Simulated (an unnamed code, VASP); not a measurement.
# TaSn: VASP beside the unnamed code

```
CELL_PARAMETERS angstrom
4.06655 0.00000 0.00000
-2.03327 3.52173 0.00000
0.00000 0.00000 6.51243
ATOMIC_POSITIONS crystal
Ta 0.33333 0.66667 0.00000
Ta 0.66667 0.33333 0.50000
Sn 0.33333 0.66667 0.38210
Sn 0.66667 0.33333 0.88210
```

Alike in both runs: task relaxation of cell and atoms; functional r2SCAN; k mesh 6 × 6 × 4; occupations gaussian, width 0.1 eV; no spin polarisation.

```csv
,VASP,unnamed code
version,VASP 6.6.1,unnamed code
potentials or method,"VASP PAW PBE potentials, release 64 (Ta_pv, Sn_d), cutoff 600 eV","scalar-relativistic, plane waves, PAW"
valence electrons in the cell,50,54
```

The unnamed code gave:

- gap on the k mesh at the Fermi level, each at its own relaxed structure (eV): none
- relaxed volume (Å³/atom): 27.16
- relaxed cell length with the largest relative difference (Å): 4.784

**Question.** What did VASP give for the same quantities?

**Answer.** gap on the k mesh at the Fermi level, each at its own relaxed structure (eV): none; relaxed volume (Å³/atom): 27.22; relaxed cell length with the largest relative difference (Å): 4.789.

VASP's potentials were made for PBE, not for r2SCAN. A gap of «none» marks a metal or a gap that the smearing closes. VASP's potentials hold 50 valence electrons a cell and the unnamed code's 54, so a difference there can come from the potentials and not from the codes.

Spin-orbit coupling is off throughout. Noted on VASP's run: the volume moved by over 15 %.

Cost of the runs:

|  | VASP | unnamed code |
| --- | --- | --- |
| wall time | not given | 122 s |
| run on | 1 core | 1 thread |
| processor | Intel Xeon 6975P-C (Granite Rapids) | not recorded |
| launch command | `mpirun -np 1 vasp_std > vasp.out` | `dft run input.yaml --threads 1 --pin off --max-ram 2560MiB --backend cpu --events-out ev --progress --plain --runs-dir out` |

Each run was timed once on a host shared with other jobs, which can slow it. The unnamed code's time covers its whole relaxation, of 9 steps. The unnamed code was a development build. These times show the scale of the cost.
